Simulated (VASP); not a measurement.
# WS2 in VASP: single point with LDA

Aim: the single point of WS2 with LDA.

Program: VASP 6.6.1. These are calculated values, not measurements. Logs are shortened: lines on timing, memory, paths and dates and some standing lists are left out, and cuts for length are marked.

### 1 The cell of the first run

The cell holds a slab with vacuum, 3 atoms: a = 3.156 Å, b = 3.156 Å, c = 24.340 Å, α = 90.00°, β = 90.00°, γ = 120.00°.

### 2 Single point, LDA

INCAR reads:

```
PREC     = Accurate       # precision mode
ENCUT    = 400            # plane-wave cutoff, eV
EDIFF    = 1E-6           # SCF threshold, eV
ISMEAR   = 0              # smearing method
SIGMA    = 0.04           # smearing width, eV
LREAL    = F              # projectors in reciprocal space
LASPH    = T              # aspherical terms in the spheres
NELM     = 120            # most SCF steps
ALGO     = Normal         # electronic algorithm
ISIF     = 2              # what is computed and relaxed
LWAVE    = F              # write WAVECAR
LCHARG   = F              # write CHGCAR
LDIPOL   = T            
IDIPOL   = 3            
DIPOL    = 0.5 0.5 0.372
GGA      = CA             # functional
NBANDS   = 20             # bands
GGA_COMPAT= F            
NELMDL   = -8
```

KPOINTS reads:

```
regular mesh
0
Gamma
  12 12 1
```

POSCAR reads:

```
WS2
1.0
    3.1557104396      0.0000000000      0.0000000000
   -1.5778552198      2.7329254076      0.0000000000
    0.0000000000      0.0000000000     24.3400000000
S W
2 1
Direct
    0.6666666667      0.3333333333      0.3085737805
    0.6666666667      0.3333333333      0.4359267746
    0.3333333333      0.6666666667      0.3722497313
```

Potentials or basis: VASP PAW LDA potentials, release 64 (S, W_sv).

Command:

```console
$ cat potpaw_LDA.64/S/POTCAR potpaw_LDA.64/W_sv/POTCAR > POTCAR
$ mpirun -np 1 vasp_std > vasp.out
```

OUTCAR:

```text
PREC = Accurate
   ENCUT = 400
   EDIFF = 1E-6
   ISMEAR = 0
   LREAL = F
   LASPH = T
   NELM = 120
   ISIF = 2
   GGA = CA
   NELMDL = -8

 ion  position               nearest neighbor table
   1  0.667  0.333  0.309-   3 2.39   3 2.39   3 2.39
   2  0.667  0.333  0.436-   3 2.39   3 2.39   3 2.39
   3  0.333  0.667  0.372-   1 2.39   1 2.39   1 2.39   2 2.39   2 2.39   2 2.39

  LATTYP: Found a hexagonal cell.
 ALAT       =     3.1557104396
 C/A-ratio  =     7.7130017046

  Lattice vectors:

 A1 = (   3.1557104396,   0.0000000000,   0.0000000000)
 A2 = (  -1.5778552198,   2.7329254076,   0.0000000000)
 A3 = (   0.0000000000,   0.0000000000,  24.3400000000)

Analysis of symmetry for initial positions (statically):
=====================================================================
 Subroutine PRICEL returns:
 Original cell was already a primitive cell.

 Routine SETGRP: Setting up the symmetry group for a
 hexagonal supercell.

 Subroutine GETGRP returns: Found 12 space group operations
 (whereof  6 operations were pure point group operations)
 out of a pool of 24 trial point group operations.

The static configuration has the point symmetry C_3v.
 The point group associated with its full space group is D_3h.

Analysis of symmetry for dynamics (positions and initial velocities):
=====================================================================
 Subroutine PRICEL returns:
 Original cell was already a primitive cell.

 Routine SETGRP: Setting up the symmetry group for a
 hexagonal supercell.

 Subroutine GETGRP returns: Found 12 space group operations
 (whereof  6 operations were pure point group operations)
 out of a pool of 24 trial point group operations.

The dynamic configuration has the point symmetry C_3v.
 The point group associated with its full space group is D_3h.

 Subroutine INISYM returns: Found 12 space group operations
 (whereof  6 operations are pure point group operations),
 and found     1 'primitive' translations

----------------------------------------------------------------------------------------

                                     Primitive cell

  volume of cell :     209.9160

  direct lattice vectors                    reciprocal lattice vectors
     3.155710440  0.000000000  0.000000000     0.316885855  0.182954134  0.000000000
    -1.577855220  2.732925408  0.000000000     0.000000000  0.365908267  0.000000000
     0.000000000  0.000000000 24.340000000     0.000000000  0.000000000  0.041084634

  length of vectors
     3.155710440  3.155710440 24.340000000     0.365908267  0.365908267  0.041084634

  position of ions in fractional coordinates (direct lattice)
     0.666666667  0.333333333  0.308573780
     0.666666667  0.333333333  0.435926775
     0.333333333  0.666666667  0.372249731

  ion indices of the primitive-cell ions
   primitive index   ion index
                 1           1
                 2           2
                 3           3

----------------------------------------------------------------------------------------

 KPOINTS: regular mesh

Automatic generation of k-mesh.
 Grid dimensions read from file:
 generate k-points for:   12   12    1

 Generating k-lattice:

  Cartesian coordinates                     Fractional coordinates (reciprocal lattice)
     0.026407155  0.015246178  0.000000000     0.083333333  0.000000000  0.000000000
     0.000000000  0.030492356  0.000000000     0.000000000  0.083333333  0.000000000
     0.000000000  0.000000000  0.041084634     0.000000000  0.000000000  1.000000000

  Length of vectors
     0.030492356  0.030492356  0.041084634

  Shift w.r.t. Gamma in fractional coordinates (k-lattice)
     0.000000000  0.000000000  0.000000000

 Subroutine IBZKPT returns following result:
 ===========================================

 Found     19 irreducible k-points:

 Following reciprocal coordinates:
            Coordinates               Weight
  0.000000  0.000000  0.000000      1.000000
  0.083333  0.000000  0.000000      6.000000
  0.166667 -0.000000  0.000000      6.000000
  0.250000  0.000000  0.000000      6.000000
  0.333333  0.000000  0.000000      6.000000
  0.416667 -0.000000  0.000000      6.000000
[... 11 lines left out ...]
  0.333333  0.250000  0.000000     12.000000
  0.333333  0.333333  0.000000      2.000000
   k-points           NKPTS =     19   k-points in BZ     NKDIM =     19   number of bands    NBANDS=     20
   number of dos      NEDOS =    301   number of ions     NIONS =      3
   total plane-waves  NPLWV =  92160
   dimension x,y,z NGX =    24 NGY =   24 NGZ =  160
   dimension x,y,z NGXF=    48 NGYF=   48 NGZF=  320
   ions per type =               2   1
   NGX,Y,Z   is equivalent  to a cutoff of  12.64, 12.64, 10.93 a.u.
   NGXF,Y,Z  is equivalent  to a cutoff of  25.29, 25.29, 21.86 a.u.
 SYSTEM =  unknown system
   PREC   = accura    normal or accurate (medium, high low for compatibility)
   ISTART =      0    job   : 0-new  1-cont  2-samecut
   ICHARG =      2    charge: 1-file 2-atom 10-const
   ISPIN  =      1    spin polarized calculation?
   LNONCOLLINEAR =      F non collinear calculations
   LSORBIT =      F    spin-orbit coupling
   LASPH  =      T    aspherical Exc in radial PAW
   ENCUT  =  400.0 eV  29.40 Ry    5.42 a.u.   5.15  5.15 39.69*2*pi/ulx,y,z
   NELM   =    120;   NELMIN=  2; NELMDL= -8     # of ELM steps
   EDIFF  = 0.1E-05   stopping-criterion for ELM
   LREAL  =      F    real-space projection
   EDIFFG = 0.1E-04   stopping-criterion for IOM
   NSW    =      0    number of steps for IOM
   IBRION =     -1    ionic relax: 0-MD 1-quasi-New 2-CG
   NFREE  =      0    steps in history (QN), initial steepest desc. (CG)
   ISIF   =      2    stress and relaxation
   ISYM   =      2    0-nonsym 1-usesym 2-fastsym
   POTIM  = 0.5000    time-step for ionic-motion
   TEBEG  =    0.0;   TEEND  =   0.0 temperature during run
   PSTRESS=    0.0 pullay stress
   NELECT =      26.0000    total number of electrons
   NUPDOWN=      -1.0000    fix difference up-down
   EMIN   =  10.00;   EMAX   =-10.00  energy-range for DOS
   EFERMI =   0.00;   METHOD = LEGACY
   ISMEAR =     0;   SIGMA  =   0.04  broadening in eV -4-tet -1-fermi 0-gaus
   EFERMI_NEDOS =   21; number of points for ismear=-14 and -15
   IALGO  =     38    algorithm
   IMIX   =      4    mixing-type and parameters
     AMIX     =   0.40;   BMIX     =  1.00
     AMIX_MAG =   1.60;   BMIX_MAG =  1.00
  volume/ion in A,a.u.               =      69.97       472.19
  Fermi-wavevector in a.u.,A,eV,Ry     =   0.816051  1.542113  9.060659  0.665940
  Thomas-Fermi vector in A             =   1.926250
   LORBIT       =      0    0 simple, 1 ext, 2 COOP (PROOUT), +10 PAW based schemes
   GGA     = CA    functional components
   LHFCALC =     F    Hartree Fock is set to
   AEXX    =    0.0000 exact exchange contribution
   IVDW    =     0    specifies the selected vdW correction
   LEPSILON=     F    determine dielectric tensor
   LRPA    =     F    only Hartree local field effects (RPA)
 non-spin polarized calculation
 Gauss-broadening in eV      SIGMA  =   0.04
  energy-cutoff  :      400.00
  volume of cell :      209.92
 maximum number of plane-waves:      3839
 NGX is ok and might be reduce to    24
   NGX = 11   NGY = 11   NGZ = 79

 number of electron      25.9999995 magnetization

 dipolmoment           0.000000      0.000000     -0.000181 electrons x Angstroem

 Free energy of the ion-electron system (eV)
  ---------------------------------------------------
  ext. energy  EPLUGINS =         0.00000000
  ---------------------------------------------------
  free energy    TOTEN  =       -26.14406401 eV

  energy without entropy =      -26.14406401  energy(sigma->0) =      -26.14406401

 E-fermi :  -2.6102     XC(G=0):  -3.2649

 val. band max:       -2.7760882803   @ k =   0.3333   0.3333   0.0000
 cond. band min:      -0.9180001736   @ k =   0.3333   0.3333   0.0000
 fundamental gap:      1.8580881066
 Fermi energy:        -2.6102192150

 k-point     1 :       0.0000    0.0000    0.0000
  band No.  band energies     occupation
      1     -76.2463      2.00000
      2     -40.7849      2.00000
      3     -40.5988      2.00000
      4     -40.5988      2.00000
      5     -17.5784      2.00000
      6     -15.8275      2.00000
[... 12 lines left out ...]
     19       2.8319      0.00000
     20       3.0178      0.00000

 k-point     2 :       0.0833    0.0000    0.0000
  band No.  band energies     occupation
      1     -76.2450      2.00000
      2     -40.7802      2.00000
      3     -40.6247      2.00000
      4     -40.6047      2.00000
      5     -17.4580      2.00000
      6     -15.7859      2.00000
[... 12 lines left out ...]
     19       2.9707      0.00000
     20       3.3299      0.00000

 k-point     3 :       0.1667   -0.0000    0.0000
  band No.  band energies     occupation
      1     -76.2413      2.00000
      2     -40.7674      2.00000
      3     -40.6949      2.00000
      4     -40.6211      2.00000
      5     -17.1151      2.00000
      6     -15.6680      2.00000
[... 12 lines left out ...]
     19       3.3708      0.00000
     20       3.9018      0.00000

 k-point     4 :       0.2500    0.0000    0.0000
  band No.  band energies     occupation
      1     -76.2364      2.00000
      2     -40.7895      2.00000
      3     -40.7498      2.00000
      4     -40.6433      2.00000
      5     -16.6057      2.00000
      6     -15.4949      2.00000
[... 12 lines left out ...]
     19       3.9748      0.00000
     20       4.5573      0.00000

 k-point     5 :       0.3333    0.0000    0.0000
  band No.  band energies     occupation
      1     -76.2314      2.00000
      2     -40.8826      2.00000
      3     -40.7321      2.00000
      4     -40.6653      2.00000
      5     -16.0283      2.00000
      6     -15.3048      2.00000
[... 12 lines left out ...]
     19       4.5543      0.00000
     20       4.7394      0.00000

 k-point     6 :       0.4167   -0.0000    0.0000
  band No.  band energies     occupation
      1     -76.2278      2.00000
      2     -40.9498      2.00000
      3     -40.7192      2.00000
      4     -40.6815      2.00000
      5     -15.5396      2.00000
      6     -15.1520      2.00000
[... 12 lines left out ...]
     19       4.7863      0.00000
     20       4.9940      0.00000

 k-point     7 :       0.5000    0.0000    0.0000
  band No.  band energies     occupation
      1     -76.2265      2.00000
      2     -40.9742      2.00000
      3     -40.7144      2.00000
      4     -40.6873      2.00000
      5     -15.3402      2.00000
      6     -15.0927      2.00000
[... 12 lines left out ...]
     19       4.9044      0.00000
     20       5.2516      0.00000
[... 162 lines left out ...]
 k-point    15 :       0.3333    0.1667    0.0000
  band No.  band energies     occupation
      1     -76.2265      2.00000
      2     -40.9275      2.00000
      3     -40.7360      2.00000
      4     -40.7145      2.00000
      5     -15.3634      2.00000
      6     -15.0694      2.00000
[... 12 lines left out ...]
     19       5.6060      0.00000
     20       5.7590      0.00000

 k-point    16 :       0.4167    0.1667    0.0000
  band No.  band energies     occupation
      1     -76.2253      2.00000
      2     -40.9437      2.00000
      3     -40.7463      2.00000
      4     -40.7103      2.00000
      5     -15.1875      2.00000
      6     -15.0112      2.00000
[... 12 lines left out ...]
     19       6.0349      0.00000
     20       6.4775      0.00000

 k-point    17 :       0.2500    0.2500    0.0000
  band No.  band energies     occupation
      1     -76.2265      2.00000
      2     -40.9053      2.00000
      3     -40.7589      2.00000
      4     -40.7145      2.00000
      5     -15.3709      2.00000
      6     -15.0616      2.00000
[... 12 lines left out ...]
     19       5.3959      0.00000
     20       5.7774      0.00000

 k-point    18 :       0.3333    0.2500    0.0000
  band No.  band energies     occupation
      1     -76.2247      2.00000
      2     -40.9098      2.00000
      3     -40.7966      2.00000
      4     -40.7080      2.00000
      5     -15.0992      2.00000
      6     -14.9609      2.00000
[... 12 lines left out ...]
     19       5.0932      0.00000
     20       6.3615      0.00000

 k-point    19 :       0.3333    0.3333    0.0000
  band No.  band energies     occupation
      1     -76.2240      2.00000
      2     -40.8804      2.00000
      3     -40.8417      2.00000
      4     -40.7056      2.00000
      5     -15.0001      2.00000
      6     -14.9172      2.00000
[... 12 lines left out ...]
     19       4.4004      0.00000
     20       6.5296      0.00000

------------------------ aborting loop because EDIFF is reached ----------------------------------------

 vacuum level on the upper side and lower side of the slab       (xc-potential included)        -0.010        -0.006

  FORCE on cell =-STRESS in cart. coord.  units (eV):
  Direction    XX          YY          ZZ          XY          YZ          ZX
  --------------------------------------------------------------------------------------
  -------------------------------------------------------------------------------------
  Total       -0.8445165     -0.8445165      0.0898481     -0.0000000      0.0000000     -0.0000000
  in kB       -6.4457467     -6.4457467      0.6857626     -0.0000000      0.0000000     -0.0000000
  external PRESSURE =      -4.0685770 kB  Pullay stress =       0.0000000 kB

 VOLUME and BASIS-vectors are now :
 -----------------------------------------------------------------------------
  energy-cutoff  :      400.00
  volume of cell :      209.92
      direct lattice vectors                 reciprocal lattice vectors
     3.155710440  0.000000000  0.000000000     0.316885855  0.182954134  0.000000000
    -1.577855220  2.732925408  0.000000000     0.000000000  0.365908267  0.000000000
     0.000000000  0.000000000 24.340000000     0.000000000  0.000000000  0.041084634

 POSITION                                       TOTAL-FORCE (eV/Angst)
 -----------------------------------------------------------------------------------
      1.57786      0.91098      7.51069        -0.000000      0.000000     -0.037431
      1.57786      0.91098     10.61046        -0.000000      0.000000      0.037431
     -0.00000      1.82195      9.06056         0.000000     -0.000000     -0.000000
 -----------------------------------------------------------------------------------
    total drift:                               -0.000000      0.000000     -0.027025

  FREE ENERGIE OF THE ION-ELECTRON SYSTEM (eV)
  ---------------------------------------------------
  free  energy   TOTEN  =       -26.1440640138 eV

  energy  without entropy=      -26.1440640138  energy(sigma->0) =      -26.14406401

 vacuum level on the upper side and lower side of the slab         3.190         3.194
```

Wall time 80 s (1 thread of Intel Xeon 8481C, shared host); peak memory 0.25 GiB.

Results:

* Free energy: -26.1441 eV
* Largest force: 0.037 eV/Å
* Band gap on the k mesh: 1.86 eV

Forces in eV/Å, atoms in the order of the input:
```
S    0.000  0.000 -0.037
S    0.000  0.000  0.037
W    0.000  0.000  0.000
```

Caveat: spin-orbit coupling is left out, which moves the levels of the heavy elements.
